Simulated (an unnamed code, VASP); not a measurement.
**GeSbTe3 in VASP and in the unnamed code**

The input INCAR:

```
SYSTEM = GeSbTe3
ALGO = Normal ; EDIFF = 1E-8
ENCUT = 520 ; GGA = PS
ISIF = 2 ; ISMEAR = -1
LASPH = .True. ; LCHARG = .False.
LEFG = .True. ; LREAL = .False.
LWAVE = .False. ; NBANDS = 26
NELM = 80 ; PREC = Accurate
SIGMA = 0.15
```

KPOINTS

```
k-points
0
Gamma
  12 12 12
  0 0 0
```

Contents of POSCAR:

```
GeSbTe3
1.0
    2.0555481374      1.1867712704      9.8678111213
   -2.0555481374      1.1867712704      9.8678111213
    0.0000000000     -2.3735425409      9.8678111213
Ge Sb Te
1 1 3
Direct
    0.5991947678      0.5991947678      0.5991947678
    0.3969006867      0.3969006867      0.3969006867
    0.9973817388      0.9973817388      0.9973817388
    0.7917110834      0.7917110834      0.7917110834
    0.2148127233      0.2148127233      0.2148127233
```

Input for the unnamed code:

```yaml
crystal:
  lattice:
    - [2.0555481374, 1.1867712704, 9.8678111213]
    - [-2.0555481374, 1.1867712704, 9.8678111213]
    - [0.0, -2.3735425409, 9.8678111213]
  atoms:
    - { symbol: Ge, position: [0.5991947678, 0.5991947678, 0.5991947678] }
    - { symbol: Sb, position: [0.3969006867, 0.3969006867, 0.3969006867] }
    - { symbol: Te, position: [0.9973817388, 0.9973817388, 0.9973817388] }
    - { symbol: Te, position: [0.7917110834, 0.7917110834, 0.7917110834] }
    - { symbol: Te, position: [0.2148127233, 0.2148127233, 0.2148127233] }
basis:
  ecutwfc: 420
kpoints:
  mp_grid: { grid: [12, 12, 12] }
hamiltonian:
  xc: pbesol
scf:
  occupations: { method: fermi_dirac, width: 0.15 }
output:
  forces: true
  stress: true
  eigenvalues: true
  efg: {}
checkpoint:
  read: start.run
  write: ck
  compress: false
  write_wavefunctions: false
  write_every: 100000
```

Alike in both runs: task electric field gradients; functional PBEsol; k mesh 12 × 12 × 12; occupations fermi-dirac, width 0.15 eV; no spin polarisation.

|  | VASP | unnamed code |
| --- | --- | --- |
| version | VASP 6.6.1 | unnamed code |
| potentials or method | VASP PAW PBE potentials, release 64 (Ge_d, Sb, Te) | scalar-relativistic, plane waves, PAW |
| plane-wave cutoff (eV) | 520 | 420 |
| valence electrons in the cell | 37 | 77 |

```tsv
	VASP	unnamed code	unnamed code less VASP
gap on the k mesh at the Fermi level (eV)	none	none	-
pressure (GPa)	0.1	0.0	-0.07
rms of the force components (eV/Å)	0.011	0.000	-0.0108
size of Vzz on the site where it differs most (V/Å²)	89.4	94.6	+5.24
```

VASP's potentials were made for PBE, not for PBEsol. Atom by atom the forces differ by 0.011 eV/Å (rms over components). A gap of «none» marks a metal or a gap that the smearing closes. With one functional, cell and mesh, what is left measures potentials, basis and numerics. VASP's potentials hold 37 valence electrons a cell and the unnamed code's 77, so a difference there can come from the potentials and not from the codes.

Neither program's run includes spin-orbit coupling.

Run times:

|  | VASP | unnamed code |
| --- | --- | --- |
| wall time | not given | 28 s |
| run on | 1 core | 4 threads |
| processor | Intel Xeon Platinum 8259CL (Skylake/Cascade Lake) | Arm Neoverse V2 |
| launch command | `mpirun -np 1 vasp_std > vasp.out` | `dft run input.yaml --threads 4 --pin off --max-ram 12288MiB --backend cpu --events-out ev --progress --plain --runs-dir out` |

Each run was timed once on a shared host, so it is rough. A run may also have computed things that aren't shown. The unnamed code was a development build.
